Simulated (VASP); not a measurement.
A run of VASP 6.6.1 is set up as follows.

INCAR

```
SYSTEM = FeCo
PREC = Accurate ; ENCUT = 600
EDIFF = 1E-6 ; ISMEAR = 0
SIGMA = 0.05 ; LREAL = .False.
LASPH = .True. ; NELM = 120
ALGO = Normal ; ISIF = 2
LWAVE = .False. ; LCHARG = .False.
GGA = PE ; NBANDS = 16
GGA_COMPAT = .False.
```

KPOINTS

```
Automatic mesh
0
Gamma
  16 16 16
  0 0 0
```

The input POSCAR:

```
FeCo
1.0
    2.7787843556      0.0000000000      0.0000000000
    0.0000000000      2.7787843556      0.0000000000
    0.0000000000      0.0000000000      2.7787843556
Fe Co
1 1
Direct
    0.5000000000      0.5000000000      0.5000000000
    0.0000000000      0.0000000000      0.0000000000
```

Potentials or basis: VASP PAW PBE potentials, release 64 (Fe, Co).

The run is started by

```console
$ cat potpaw_PBE.64/Fe/POTCAR potpaw_PBE.64/Co/POTCAR > POTCAR
$ mpirun -np 1 vasp_std > vasp.out
```

**Question.** What does it give for the pressure?

**Answer.** -5.5 GPa.

Caveat: the run has no spin polarisation. Spin polarisation is off, so any magnetic state and its effect on volume and gap are missing.

Time and hardware: the PBE single point behind this (2 atoms in its input) took 94 s of wall time on one MPI rank of Intel Xeon 8259CL. The host was shared with other jobs.
